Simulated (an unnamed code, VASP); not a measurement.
**W: VASP beside the unnamed code**

INCAR

```
PREC     = Accurate       # precision mode
ENCUT    = 520            # plane-wave cutoff, eV
EDIFF    = 1E-7           # SCF threshold, eV
ISMEAR   = -1             # smearing method
SIGMA    = 0.08           # smearing width, eV
LREAL    = F              # projectors in reciprocal space
LASPH    = T              # aspherical terms in the spheres
NELM     = 60             # most SCF steps
ALGO     = Normal         # electronic algorithm
ISIF     = 2              # what is computed and relaxed
LWAVE    = F              # write WAVECAR
LCHARG   = F              # write CHGCAR
LDIPOL   = T            
IDIPOL   = 3            
DIPOL    = 0.5 0.5 0.500
GGA      = PE             # functional
NBANDS   = 43             # bands
```

File KPOINTS:

```
Automatic mesh
0
Gamma
  9 9 1
```

File POSCAR:

```
W
1.0
    4.5020337152      0.0000000000      0.0000000000
   -2.2510168576      3.8988755660      0.0000000000
    0.0000000000      0.0000000000     19.6759000000
W
5
Direct
    0.8333333333      0.1666666667      0.4198109027
    0.1666666667      0.8333333333      0.4561351372
    0.5000000000      0.5000000000      0.4999999946
    0.8333333333      0.1666666667      0.5438648734
    0.1666666667      0.8333333333      0.5801890921
```

Input for the unnamed code:

```yaml
crystal:
  lattice:
    - [4.5020337152, 0.0, 0.0]
    - [-2.2510168576, 3.898875566, 0.0]
    - [0.0, 0.0, 19.6759]
  atoms:
    - { symbol: W, position: [0.8333333333, 0.1666666667, 0.4198109027] }
    - { symbol: W, position: [0.1666666667, 0.8333333333, 0.4561351372] }
    - { symbol: W, position: [0.5, 0.5, 0.4999999946] }
    - { symbol: W, position: [0.8333333333, 0.1666666667, 0.5438648734] }
    - { symbol: W, position: [0.1666666667, 0.8333333333, 0.5801890921] }
  periodic: [true, true, false]
kpoints:
  mp_grid: { grid: [9, 9, 1] }
scf:
  occupations: { method: fermi_dirac, width: 0.08 }
hamiltonian:
  xc: pbe
  pseudopotentials: { kind: all_electron, lapw: { basis_error: 0.001 } }
output:
  forces: true
  stress: true
  eigenvalues: true
```

Alike in both runs: task single point; functional PBE; k mesh 9 × 9 × 1; occupations fermi-dirac, width 0.08 eV; no spin polarisation.

|  | VASP | unnamed code |
| --- | --- | --- |
| version | VASP 6.6.1 | unnamed code |
| potentials or method | VASP PAW PBE potentials, release 64 (W_sv), cutoff 520 eV | all-electron LAPW, scalar-relativistic |

VASP gave:

```
rms of the force components (eV/Å) : 0.047
```

Q: Estimate the unnamed code's values.

A: rms of the force components (eV/Å): 0.011.

Atom by atom the forces differ by 0.036 eV/Å (rms over components). The unnamed code ran all-electron here, and VASP with PAW potentials. The unnamed code's warnings: slab cell height set.

Spin-orbit coupling is off throughout.

Time and hardware:

- unnamed code: 80 s of wall time on 2 threads of an AMD EPYC 9R45 (Zen 5), started by `dft run input.yaml --threads 2 --pin off --max-ram 4096MiB --backend cpu --events-out ev --progress --plain --runs-dir out`.

Each run was timed once on a shared host, so it is rough. A time includes anything else that the run computed. The unnamed code was a development build. These times show the scale of the cost.
